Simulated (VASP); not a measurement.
The system is Y2TiB3.

```
CELL_PARAMETERS angstrom
5.44007 0.00000 0.00000
-2.72003 4.71124 0.00000
0.00000 0.00000 3.02160
ATOMIC_POSITIONS crystal
Y 0.33333 0.66667 0.00000
Y 0.66667 0.33333 0.00000
Ti 0.00000 0.00000 0.00000
B 0.50000 0.00000 0.50000
B 0.50000 0.50000 0.50000
B 0.00000 0.50000 0.50000
```

The cell was generated, and may not be a known phase.

| Item | Value |
| --- | --- |
| Program | VASP 6.6.1 |
| Task | relaxation of cell and atoms |
| Functional | PBE |
| Potentials or basis | VASP PAW PBE potentials, release 64 (Y_sv, Ti_sv, B) |
| Cutoff | 600 eV |
| k mesh | 6 × 6 × 6 |
| Occupations | gaussian, width 0.1 eV |
| Spin | no spin polarisation |

At the start: pressure 53.2 GPa; volume 12.91 Å³/atom.

Task: Where does the relaxation end?

Result: Over 9 steps the energy falls by 1080.0 meV/atom and the volume is 17.92 Å³/atom (+38.9 %); space group P6/mmm (No. 191, to 0.1 Å) before and after.

Step by step:
```tsv
step	energy change (eV)	largest force (eV/Å)	pressure (GPa)	volume (Å³)
1	0.0000	0.0000	53.22	77.44
2	-5.3727	0.0000	-8.96	135.41
3	-5.8885	0.0000	-1.49	117.70
4	-6.1713	0.0000	-1.67	115.64
5	-6.4251	0.0000	-1.71	108.25
6	-6.4614	0.0000	-1.85	110.76
7	-6.4627	0.0000	-1.84	110.54
8	-6.4739	0.0000	1.16	105.78
9	-6.4802	0.0000	0.09	107.54
```

Final structure:
```yaml
crystal:
  lattice:
    - [5.54745, 0.00000, 0.00000]
    - [-2.77373, 4.80424, 0.00000]
    - [0.00000, 0.00000, 4.03508]
  atoms:
    - { symbol: Y, position: [0.33333, 0.66667, 0.00000] }
    - { symbol: Y, position: [0.66667, 0.33333, 0.00000] }
    - { symbol: Ti, position: [0.00000, 0.00000, 0.00000] }
    - { symbol: B, position: [0.50000, 0.00000, 0.50000] }
    - { symbol: B, position: [0.50000, 0.50000, 0.50000] }
    - { symbol: B, position: [0.00000, 0.50000, 0.50000] }
```

Caveat: the volume moved by over 15 % at a fixed basis, so the end points are rough; an odd number of electrons without spin polarisation forces a metal; a magnetic or distorted state may lie lower.

The PBE cell relaxation behind this (6 atoms in its input) took 16 min of wall time on one MPI rank of Intel Xeon Platinum 8259CL (Skylake/Cascade Lake). The command was `mpirun -np 1 vasp_std > vasp.out`. The host was shared with other jobs.
